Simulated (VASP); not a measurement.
Runs of VASP 6.6.1 on CaSb3. The structure is that of space group P6/mmm (No. 191), or close to it. The cells are those of the table. The cell was generated, and may not be a known phase.

```csv
task,cell,k mesh,cutoff (eV),gap on the mesh (eV),pressure (GPa),relaxed volume (Å³/atom)
single point,"a = 6.307, b = 6.307, c = 3.383 Å, angles 90.0, 90.0, 120.0°, 4 atoms",9 × 9 × 14,520,none,0.0,-
single point,"a = 6.251, b = 6.251, c = 3.499 Å, angles 90.0, 90.0, 120.0°, 4 atoms",6 × 6 × 4,520,none,0.2,-
relaxation of cell and atoms,"relaxed from a = 5.683, b = 5.683, c = 4.410 Å, angles 90.0, 90.0, 120.0°, 4 atoms",6 × 6 × 4,600,none,0.0,(a)
relaxation of cell and atoms,"relaxed from a = 6.308, b = 6.308, c = 3.344 Å, angles 90.0, 90.0, 120.0°, 4 atoms",9 × 9 × 14,600,none,0.0,29.15
```

Alike in all rows: level PBE; potentials or basis VASP PAW PBE potentials, release 64 (Ca_sv, Sb); no spin polarisation; smearing gaussian 0.1 eV.

Question: Estimate the missing entries.

Answer: (a) 29.66.

Caveats: some runs use coarse meshes; spin-orbit coupling is left out, which moves the levels of the heavy elements; an odd number of electrons without spin polarisation forces a metal; a magnetic or distorted state may lie lower; a cell axis changed by over 15 % at a fixed basis, so the end point is rough (at least some runs).

A k mesh can miss the band edges, and the runs leave out spin-orbit coupling on Sb.

A gap of «none» marks levels without a gap at the run's occupations.

Wall time of the runs with 4 atoms in the input: PBE single point (2 runs), 40 s to 2.5 min each; PBE cell relaxation (2 runs), 6.9 to 7.9 min each. They ran on one MPI rank of AMD EPYC 7R13 (Zen 3). Launch command: `mpirun -np 1 vasp_std > vasp.out`. The times give a sense of scale, and aren't a controlled comparison. The hosts were shared, so the times are rough.
